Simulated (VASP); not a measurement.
Write the native input for VASP 6.6.1 that does the following.

- Task: single point
- Functional: PBE
- Potentials or basis: VASP PAW PBE potentials, release 64 (Ho_3, O), 4f in core
- Cutoff: 600 eV
- k mesh: 6 × 6 × 1
- Occupations: gaussian, width 0.2 eV
- Spin: no spin polarisation
- Dipole correction: no
- Mended: yes
- Further INCAR settings: ALGO = Normal; EDIFF = 1e-06; NBANDS = 60

The structure of Ho2O lies in POSCAR:

```
Ho2O
1.0
    3.7097642859      0.0000000000      0.0000000000
    0.0000000000      3.7097642859      0.0000000000
    0.0000000000      0.0000000000     20.8914188485
Ho O
8 4
Direct
    0.5000000000      0.0000000000      0.0571173586
    0.5000000000      0.0000000000      0.5571173586
    0.5000000000      0.0000000000      0.3071173586
    0.5000000000      0.0000000000      0.8071173586
    0.0000000000      0.5000000000      0.1928826414
    0.0000000000      0.5000000000      0.6928826414
    0.0000000000      0.5000000000      0.4428826414
    0.0000000000      0.5000000000      0.9428826414
    0.0000000000      0.0000000000      0.2500000000
    0.0000000000      0.0000000000      0.7500000000
    0.5000000000      0.5000000000      0.0000000000
    0.5000000000      0.5000000000      0.5000000000
```

The input as run:

INCAR

```
SYSTEM = Ho2O
PREC = Accurate
ENCUT = 600
EDIFF = 1E-6
ISMEAR = 0
SIGMA = 0.2
LREAL = .FALSE.
LASPH = .TRUE.
NELM = 200
ALGO = Normal
ISIF = 2
LWAVE = .FALSE.
LCHARG = .FALSE.
GGA = PE
NBANDS = 60
GGA_COMPAT = .FALSE.
LMAXMIX = 6
```

KPOINTS

```
regular mesh
0
G
  6 6 1
  0 0 0
```

Potentials or basis: VASP PAW PBE potentials, release 64 (Ho_3, O), 4f in core.

The run is started by

```sh
$ cat potpaw_PBE.64/Ho_3/POTCAR potpaw_PBE.64/O/POTCAR > POTCAR
$ mpirun -np 1 vasp_std > vasp.out
```

It gave:

```yaml
Pressure: 1.0 GPa
Largest_force: 0.119 eV/Å
Band_gap_on_the_k_mesh: zero (bands 48 and 49 overlap by 0.11 eV)
```

Caveat: spin-orbit coupling is left out, which moves the levels of the heavy elements; the 4f electrons are frozen in the core, so they carry no moment and show no levels; the run has no spin polarisation.

Wall time 2.8 min on 1 thread of AMD EPYC 9R45 96-Core Processor (Zen 5) (shared host), peak memory 0.43 GiB.
